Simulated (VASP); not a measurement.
# Te2Mo in VASP: a series of runs

Te2Mo is run at these levels: PBE; tasks: single point.

Everything below comes from runs of VASP 6.6.1. Logs are shortened: lines on timing, memory, paths and dates and some standing lists are left out, and cuts for length are marked.

## (1) The cell of the first run

The cell holds a slab with vacuum, 6 atoms: a = 3.555 Å, b = 3.555 Å, c = 35.037 Å, α = 90.00°, β = 90.00°, γ = 120.00°.

## (2) Single point, PBE (atoms displaced along several vibrational modes)

File INCAR:

```
SYSTEM = Te2Mo
PREC = Accurate
ENCUT = 520
EDIFF = 1E-6
ISMEAR = 0
SIGMA = 0.05
LREAL = .FALSE.
LASPH = .TRUE.
NELM = 80
ALGO = Normal
ISIF = 2
LWAVE = .FALSE.
LCHARG = .FALSE.
GGA = PE
NBANDS = 35
```

File KPOINTS:

```
Automatic mesh
0
G
  9 9 1
  0 0 0
```

File POSCAR:

```
Te2Mo
1.0
    3.5549909197      0.0000000000      0.0000000000
   -1.7774954599      3.0787124467      0.0000000000
    0.0000000000      0.0000000000     35.0365360304
Te Mo
4 2
Direct
    0.3333333333      0.6666666667      0.4476193085
    0.3106328534      0.6666666667      0.9483984951
    0.3560338133      0.6666666667      0.0516015049
    0.3333333333      0.6666666667      0.5523806915
    0.0000000000      0.0000000000      0.0000000000
    0.0000000000      0.0000000000      0.5000000000
```

Potentials or basis: VASP PAW PBE potentials, release 64 (Te, Mo_sv).

Command:

```bash
cat potpaw_PBE.64/Te/POTCAR potpaw_PBE.64/Mo_sv/POTCAR > POTCAR
mpirun -np 1 vasp_std > vasp.out
```

OUTCAR:

```text
SYSTEM = Te2Mo
   PREC = Accurate
   ENCUT = 520
   EDIFF = 1E-6
   ISMEAR = 0
   LREAL = .FALSE.
   LASPH = .TRUE.
   NELM = 80
   ISIF = 2
   GGA = PE

 ion  position               nearest neighbor table
   1  0.333  0.667  0.448-   6 2.75   6 2.75   6 2.75   4 3.67
   2  0.311  0.667  0.948-   5 2.68   5 2.74   5 2.79   3 3.62
   3  0.356  0.667  0.052-   5 2.68   5 2.74   5 2.79   2 3.62
   4  0.333  0.667  0.552-   6 2.75   6 2.75   6 2.75   1 3.67
   5  0.000  0.000  0.000-   3 2.68   2 2.68   3 2.74   2 2.74   2 2.79   3 2.79
   6  0.000  0.000  0.500-   1 2.75   4 2.75   1 2.75   4 2.75   1 2.75   4 2.75

  LATTYP: Found a hexagonal cell.
 ALAT       =     3.5549909197
 C/A-ratio  =     9.8555908642

  Lattice vectors:

 A1 = (   3.5549909197,   0.0000000000,   0.0000000000)
 A2 = (  -1.7774954599,   3.0787124467,   0.0000000000)
 A3 = (   0.0000000000,   0.0000000000,  35.0365360304)

Analysis of symmetry for initial positions (statically):
=====================================================================
 Subroutine PRICEL returns:
 Original cell was already a primitive cell.

 Routine SETGRP: Setting up the symmetry group for a
 hexagonal supercell.

 Subroutine GETGRP returns: Found  2 space group operations
 (whereof  2 operations were pure point group operations)
 out of a pool of 24 trial point group operations.

The static configuration has the point symmetry C_2 .

Analysis of symmetry for dynamics (positions and initial velocities):
=====================================================================
 Subroutine PRICEL returns:
 Original cell was already a primitive cell.

 Routine SETGRP: Setting up the symmetry group for a
 hexagonal supercell.

 Subroutine GETGRP returns: Found  2 space group operations
 (whereof  2 operations were pure point group operations)
 out of a pool of 24 trial point group operations.

The dynamic configuration has the point symmetry C_2 .

 Subroutine INISYM returns: Found  2 space group operations
 (whereof  2 operations are pure point group operations),
 and found     1 'primitive' translations

----------------------------------------------------------------------------------------

                                     Primitive cell

  volume of cell :     383.4677

  direct lattice vectors                    reciprocal lattice vectors
     3.554990920  0.000000000  0.000000000     0.281294671  0.162405554  0.000000000
    -1.777495460  3.078712447  0.000000000     0.000000000  0.324811108  0.000000000
     0.000000000  0.000000000 35.036536030     0.000000000  0.000000000  0.028541634

  length of vectors
     3.554990920  3.554990920 35.036536030     0.324811108  0.324811108  0.028541634

  position of ions in fractional coordinates (direct lattice)
     0.333333333  0.666666667  0.447619309
     0.310632853  0.666666667  0.948398495
     0.356033813  0.666666667  0.051601505
     0.333333333  0.666666667  0.552380691
     0.000000000  0.000000000  0.000000000
     0.000000000  0.000000000  0.500000000

  ion indices of the primitive-cell ions
   primitive index   ion index
                 1           1
                 2           2
                 3           3
                 4           4
                 5           5
                 6           6

----------------------------------------------------------------------------------------

 KPOINTS: Automatic mesh

Automatic generation of k-mesh.
 Grid dimensions read from file:
 generate k-points for:    9    9    1

 Generating k-lattice:

  Cartesian coordinates                     Fractional coordinates (reciprocal lattice)
     0.031254963  0.018045062  0.000000000     0.111111111 -0.000000000  0.000000000
     0.000000000  0.036090123  0.000000000     0.000000000  0.111111111  0.000000000
     0.000000000  0.000000000  0.028541634     0.000000000  0.000000000  1.000000000

  Length of vectors
     0.036090123  0.036090123  0.028541634

  Shift w.r.t. Gamma in fractional coordinates (k-lattice)
     0.000000000  0.000000000  0.000000000

 Subroutine IBZKPT returns following result:
 ===========================================

 Found     25 irreducible k-points:

 Following reciprocal coordinates:
            Coordinates               Weight
  0.000000  0.000000  0.000000      1.000000
  0.111111  0.000000  0.000000      4.000000
  0.000000  0.111111  0.000000      2.000000
  0.222222  0.000000  0.000000      4.000000
  0.000000  0.222222  0.000000      2.000000
  0.333333  0.000000  0.000000      4.000000
[... 16 lines left out ...]
 -0.222222 -0.444444  0.000000      4.000000
  0.444444  0.333333  0.000000      4.000000
   k-points           NKPTS =     25   k-points in BZ     NKDIM =     25   number of bands    NBANDS=     35
   number of dos      NEDOS =    301   number of ions     NIONS =      6
   total plane-waves  NPLWV = 211680
   dimension x,y,z NGX =    28 NGY =   28 NGZ =  270
   dimension x,y,z NGXF=    56 NGYF=   56 NGZF=  540
   ions per type =               4   2
   NGX,Y,Z   is equivalent  to a cutoff of  13.09, 13.09, 12.81 a.u.
   NGXF,Y,Z  is equivalent  to a cutoff of  26.19, 26.19, 25.62 a.u.
 SYSTEM =  Te2Mo
   PREC   = accura    normal or accurate (medium, high low for compatibility)
   ISTART =      0    job   : 0-new  1-cont  2-samecut
   ICHARG =      2    charge: 1-file 2-atom 10-const
   ISPIN  =      1    spin polarized calculation?
   LNONCOLLINEAR =      F non collinear calculations
   LSORBIT =      F    spin-orbit coupling
   LASPH  =      T    aspherical Exc in radial PAW
   ENCUT  =  520.0 eV  38.22 Ry    6.18 a.u.   6.61  6.61 65.14*2*pi/ulx,y,z
   NELM   =     80;   NELMIN=  2; NELMDL= -5     # of ELM steps
   EDIFF  = 0.1E-05   stopping-criterion for ELM
   LREAL  =      F    real-space projection
   EDIFFG = 0.1E-04   stopping-criterion for IOM
   NSW    =      0    number of steps for IOM
   IBRION =     -1    ionic relax: 0-MD 1-quasi-New 2-CG
   NFREE  =      0    steps in history (QN), initial steepest desc. (CG)
   ISIF   =      2    stress and relaxation
   ISYM   =      2    0-nonsym 1-usesym 2-fastsym
   POTIM  = 0.5000    time-step for ionic-motion
   TEBEG  =    0.0;   TEEND  =   0.0 temperature during run
   PSTRESS=    0.0 pullay stress
   NELECT =      52.0000    total number of electrons
   NUPDOWN=      -1.0000    fix difference up-down
   EMIN   =  10.00;   EMAX   =-10.00  energy-range for DOS
   EFERMI =   0.00;   METHOD = LEGACY
   ISMEAR =     0;   SIGMA  =   0.05  broadening in eV -4-tet -1-fermi 0-gaus
   EFERMI_NEDOS =   21; number of points for ismear=-14 and -15
   IALGO  =     38    algorithm
   IMIX   =      4    mixing-type and parameters
     AMIX     =   0.40;   BMIX     =  1.00
     AMIX_MAG =   1.60;   BMIX_MAG =  1.00
  volume/ion in A,a.u.               =      63.91       431.29
  Fermi-wavevector in a.u.,A,eV,Ry     =   0.841072  1.589395  9.624783  0.707402
  Thomas-Fermi vector in A             =   1.955557
   LORBIT       =      0    0 simple, 1 ext, 2 COOP (PROOUT), +10 PAW based schemes
   GGA     = PE    functional components
   LHFCALC =     F    Hartree Fock is set to
   AEXX    =    0.0000 exact exchange contribution
   IVDW    =     0    specifies the selected vdW correction
   LEPSILON=     F    determine dielectric tensor
   LRPA    =     F    only Hartree local field effects (RPA)
 non-spin polarized calculation
 Gauss-broadening in eV      SIGMA  =   0.05
  energy-cutoff  :      520.00
  volume of cell :      383.47
 maximum number of plane-waves:     10463
   NGX = 13   NGY = 13   NGZ =131

 number of electron      51.9999990 magnetization

 Free energy of the ion-electron system (eV)
  ---------------------------------------------------
  ext. energy  EPLUGINS =         0.00000000
  ---------------------------------------------------
  free energy    TOTEN  =       -36.00083029 eV

  energy without entropy =      -36.00083029  energy(sigma->0) =      -36.00083029

 E-fermi :   0.5501     XC(G=0):  -4.7705

 val. band max:        0.1977343423   @ k =   0.3333   0.3333   0.0000
 cond. band min:       1.2203003922   @ k =   0.3333   0.3333   0.0000
 fundamental gap:      1.0225660499
 Fermi energy:         0.5501454455

 k-point     1 :       0.0000    0.0000    0.0000
  band No.  band energies     occupation
      1     -60.5427      2.00000
      2     -60.5312      2.00000
      3     -34.6906      2.00000
      4     -34.6740      2.00000
      5     -34.5864      2.00000
      6     -34.5850      2.00000
[... 27 lines left out ...]
     34       3.4893      0.00000
     35       4.2708      0.00000

 k-point     2 :       0.1111    0.0000    0.0000
  band No.  band energies     occupation
      1     -60.5417      2.00000
      2     -60.5303      2.00000
      3     -34.6877      2.00000
      4     -34.6712      2.00000
      5     -34.5996      2.00000
      6     -34.5885      2.00000
[... 27 lines left out ...]
     34       3.3593      0.00000
     35       4.5276      0.00000

 k-point     3 :       0.0000    0.1111    0.0000
  band No.  band energies     occupation
      1     -60.5417      2.00000
      2     -60.5303      2.00000
      3     -34.6876      2.00000
      4     -34.6712      2.00000
      5     -34.5986      2.00000
      6     -34.5896      2.00000
[... 27 lines left out ...]
     34       3.3251      0.00000
     35       4.5283      0.00000

 k-point     4 :       0.2222    0.0000    0.0000
  band No.  band energies     occupation
      1     -60.5392      2.00000
      2     -60.5278      2.00000
      3     -34.6803      2.00000
      4     -34.6640      2.00000
      5     -34.6335      2.00000
      6     -34.6078      2.00000
[... 27 lines left out ...]
     34       3.5747      0.00000
     35       5.0372      0.00000

 k-point     5 :       0.0000    0.2222    0.0000
  band No.  band energies     occupation
      1     -60.5392      2.00000
      2     -60.5278      2.00000
      3     -34.6801      2.00000
      4     -34.6640      2.00000
      5     -34.6327      2.00000
      6     -34.6078      2.00000
[... 638 lines left out ...]
 k-point    22 :       0.3333    0.2222    0.0000
  band No.  band energies     occupation
      1     -60.5337      2.00000
      2     -60.5225      2.00000
      3     -34.6841      2.00000
      4     -34.6632      2.00000
      5     -34.6568      2.00000
      6     -34.6483      2.00000
[... 27 lines left out ...]
     34       3.8776      0.00000
     35       4.9106      0.00000

 k-point    23 :      -0.2222   -0.4444    0.0000
  band No.  band energies     occupation
      1     -60.5337      2.00000
      2     -60.5225      2.00000
      3     -34.6830      2.00000
      4     -34.6638      2.00000
      5     -34.6568      2.00000
      6     -34.6483      2.00000
[... 27 lines left out ...]
     34       3.8916      0.00000
     35       4.9226      0.00000

 k-point    24 :       0.4444    0.3333    0.0000
  band No.  band energies     occupation
      1     -60.5337      2.00000
      2     -60.5225      2.00000
      3     -34.6848      2.00000
      4     -34.6628      2.00000
      5     -34.6568      2.00000
      6     -34.6483      2.00000
[... 27 lines left out ...]
     34       3.8791      0.00000
     35       4.9104      0.00000

 [... further k-points ...]

------------------------ aborting loop because EDIFF is reached ----------------------------------------

  FORCE on cell =-STRESS in cart. coord.  units (eV):
  Direction    XX          YY          ZZ          XY          YZ          ZX
  --------------------------------------------------------------------------------------
  -------------------------------------------------------------------------------------
  Total       -0.4318335     -0.4302245     -1.0311125      0.0000000      0.0000000     -1.7796584
  in kB       -1.8042559     -1.7975335     -4.3081207      0.0000000      0.0000000     -7.4356417
  external PRESSURE =      -2.6366367 kB  Pullay stress =       0.0000000 kB

 VOLUME and BASIS-vectors are now :
 -----------------------------------------------------------------------------
  energy-cutoff  :      520.00
  volume of cell :      383.47
      direct lattice vectors                 reciprocal lattice vectors
     3.554990920  0.000000000  0.000000000     0.281294671  0.162405554  0.000000000
    -1.777495460  3.078712447  0.000000000     0.000000000  0.324811108  0.000000000
     0.000000000  0.000000000 35.036536030     0.000000000  0.000000000  0.028541634

 POSITION                                       TOTAL-FORCE (eV/Angst)
 -----------------------------------------------------------------------------------
     -0.00000      2.05247     15.68303         0.000033      0.000007      0.337467
     -0.08070      2.05247     33.22860         0.492140     -0.031840     -0.063568
      0.08070      2.05247      1.80794        -0.492140     -0.031840      0.063568
     -0.00000      2.05247     19.35351        -0.000033      0.000007     -0.337467
      0.00000      0.00000      0.00000        -0.000000      0.063660      0.000000
      0.00000      0.00000     17.51827        -0.000000      0.000006      0.000000
 -----------------------------------------------------------------------------------
    total drift:                                0.000000     -0.000038     -0.000000

  FREE ENERGIE OF THE ION-ELECTRON SYSTEM (eV)
  ---------------------------------------------------
  free  energy   TOTEN  =       -36.0008302897 eV

  energy  without entropy=      -36.0008302897  energy(sigma->0) =      -36.00083029
```

Wall time 6.3 min (1 thread of Intel Xeon 6975P-C (Granite Rapids), shared host); peak memory 0.66 GiB.

Results:

```
Free energy            : -36.0008 eV
Largest force          : 0.497 eV/Å
Band gap on the k mesh : 1.02 eV
```

Forces in eV/Å, atoms in the order of the input:
```
Te   0.000  0.000  0.337
Te   0.492 -0.032 -0.064
Te  -0.492 -0.032  0.064
Te   0.000  0.000 -0.337
Mo   0.000  0.064  0.000
Mo   0.000  0.000  0.000
```

Levels at points of the mesh, in eV from the valence-band top:
| k point | band 24 | band 25 | band 26 | band 27 | band 28 | band 29 |
| --- | --- | --- | --- | --- | --- | --- |
| (0.00, 0.00, 0.00) | -0.83 | -0.52 | -0.48 | 2.96 | 2.97 | 3.00 |

Caveat: the cell differs from its parent crystal (atoms displaced along several vibrational modes); there is no dipole correction, which matters where the two faces differ; spin-orbit coupling is left out, which moves the levels of the heavy elements.

(Continued in part 2 of 2.)
